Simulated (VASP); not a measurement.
Write the native input for VASP 6.6.1 that does the following.

| Item | Value |
| --- | --- |
| Task | single point |
| Functional | PBE |
| Potentials or basis | VASP PAW PBE potentials, release 64 (Sr_sv, Ru_pv, N) |
| Cutoff | 520 eV |
| k mesh | 4 × 4 × 4 |
| Occupations | gaussian, width 0.1 eV |
| Spin | collinear spin, ferromagnetic start |
| Starting moments | [0.0, 1.0, 0.0, 0.0] μB |
| Dipole correction | no |
| Further INCAR settings | ALGO = Normal; EDIFF = 1e-07; NBANDS = 29 |

The structure of SrRuN2 lies in POSCAR:

```
SrRuN2
1.0
    3.9600000000      0.0000000000      0.0000000000
    0.0000000000      3.9600000000      0.0000000000
    0.0000000000      0.0000000000      3.8647639000
Sr Ru N
1 1 2
Direct
    0.5000000000      0.5000000000      0.5000000000
    0.0000000000      0.0000000000      0.0000000000
    0.5000000000      0.0000000000      0.0000000000
    0.0000000000      0.5000000000      0.0000000000
```

The input as run:

INCAR

```
SYSTEM = SrRuN2
PREC = Accurate
ENCUT = 520
EDIFF = 1E-7
ISMEAR = 0
SIGMA = 0.1
LREAL = .False.
LASPH = .True.
NELM = 150
ALGO = Normal
ISIF = 2
LWAVE = .False.
LCHARG = .True.
ISPIN = 2
MAGMOM = 0 1 0 0
LORBIT = 11
LMAXMIX = 4
GGA = PE
LELF = .True.
LVHAR = .True.
NBANDS = 29
```

KPOINTS

```
Automatic mesh
0
Gamma
  4 4 4
  0 0 0
```

Potentials or basis: VASP PAW PBE potentials, release 64 (Sr_sv, Ru_pv, N).

The run is started by

```bash
$ cat potpaw_PBE.64/Sr_sv/POTCAR potpaw_PBE.64/Ru_pv/POTCAR potpaw_PBE.64/N/POTCAR > POTCAR
$ mpirun -np 1 vasp_std > vasp.out
```

Results of the run:

```json
{
 "Pressure": "-6.4 GPa",
 "Net moment": "0.21 μB per cell",
 "Site moments": "Sr +0.00; Ru +0.13; N +0.03 μB",
 "Valence electrons inside the program's atomic spheres": "Sr 8.04; Ru 12.58; N 3.62"
}
```

Caveat: the k points lie up to 0.41 Å⁻¹ apart; a moment this small can come from the mesh or the smearing.

Run time: 37 s on 1 thread of Intel(R) Xeon(R) 6975P-C (Granite Rapids) (shared host), peak memory 0.21 GiB.
